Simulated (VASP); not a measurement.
A run of VASP 6.6.1:

The input INCAR:

```
ALGO = Normal
EDIFF = 1E-6
ENCUT = 520
GGA = PE
ISIF = 2
ISMEAR = 0
LASPH = T
LCHARG = T
LELF = T
LREAL = F
LVHAR = T
LWAVE = F
NBANDS = 34
NELM = 60
PREC = Accurate
SIGMA = 0.1
```

The input KPOINTS:

```
k-points
0
Gamma
  4 4 4
```

POSCAR

```
CdBiO4
1.0
    0.0000000000      3.6908157600      3.6908157600
    3.6908157600      0.0000000000      3.6908157600
    3.6908157600      3.6908157600      0.0000000000
Cd Bi O
1 1 4
Direct
    0.0000000000      0.0000000000      0.0000000000
    0.2500000000      0.2500000000      0.2500000000
    0.6249890000      0.6249890000      0.1250330100
    0.6249890000      0.6249890000      0.6249890000
    0.6249890000      0.1250330100      0.6249890000
    0.1250330100      0.6249890000      0.6249890000
```

Potentials or basis: VASP PAW PBE potentials, release 64 (Cd, Bi_d, O).

The run is started by

```bash
$ cat potpaw_PBE.64/Cd/POTCAR potpaw_PBE.64/Bi_d/POTCAR potpaw_PBE.64/O/POTCAR > POTCAR
$ mpirun -np 1 vasp_std > vasp.out
```

Hardware: 1 thread of Intel Xeon 8481C, on a shared host.

Question: Estimate the wall time of this run.

Answer: Run time: 28 s on 1 thread of Intel Xeon 8481C, on a shared host, peak memory 0.24 GiB. Counts: scf iterations 14, k points 8.
